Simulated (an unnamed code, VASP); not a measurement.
## Two plane-wave programs on BeCd3S2

```
Be Cd S
1.0
     6.41840    0.00000    0.00000
    -3.20920    5.55850    0.00000
     0.00000    0.00000    3.36754
Be Cd S
1 3 2
Direct
  0.00000 0.00000 0.50000
  0.00000 0.50000 0.00000
  0.50000 0.50000 0.00000
  0.50000 0.00000 0.00000
  0.66667 0.33333 0.50000
  0.33333 0.66667 0.50000
```

Change from the starting cell: species swapped into the NdB2Ir3 type (P6/mmm, No. 191).

Alike in both runs: task relaxation of cell and atoms; functional PBE; k mesh 3 × 3 × 6; occupations gaussian, width 0.1 eV; no spin polarisation.

|  | VASP | unnamed code |
| --- | --- | --- |
| version | VASP 6.6.1 | unnamed code |
| potentials or method | VASP PAW PBE potentials, release 64 (Be, Cd, S), cutoff 600 eV | scalar-relativistic, plane waves, PAW |
| valence electrons in the cell | 50 | 74 |

|  | VASP | unnamed code | unnamed code less VASP |
| --- | --- | --- | --- |
| gap on the k mesh at the Fermi level, each at its own relaxed structure (eV) | none | none | - |
| relaxed volume (Å³/atom) | 25.55 | 25.29 | -0.266 |
| relaxed cell length with the largest relative difference (Å) | 3.772 | 3.758 | -0.0138 |

A gap of «none» marks a metal or a gap that the smearing closes. VASP's potentials hold 50 valence electrons a cell and the unnamed code's 74, so a difference there can come from the potentials and not from the codes.

The k mesh is coarse, so the values compare programs but aren't converged. Noted on VASP's run: the volume moved by over 15 %.

How long it took:

- unnamed code: 26 s of wall time on 1 thread of an Arm Neoverse V1, started by `dft run input.yaml --threads 1 --pin off --max-ram 2560MiB --backend cpu --events-out ev --progress --plain --runs-dir out`.

Each time is that of a single run on a shared host, so it is rough. The unnamed code's time covers its whole relaxation, of 6 steps. The unnamed code was a development build. These times show the scale of the cost.
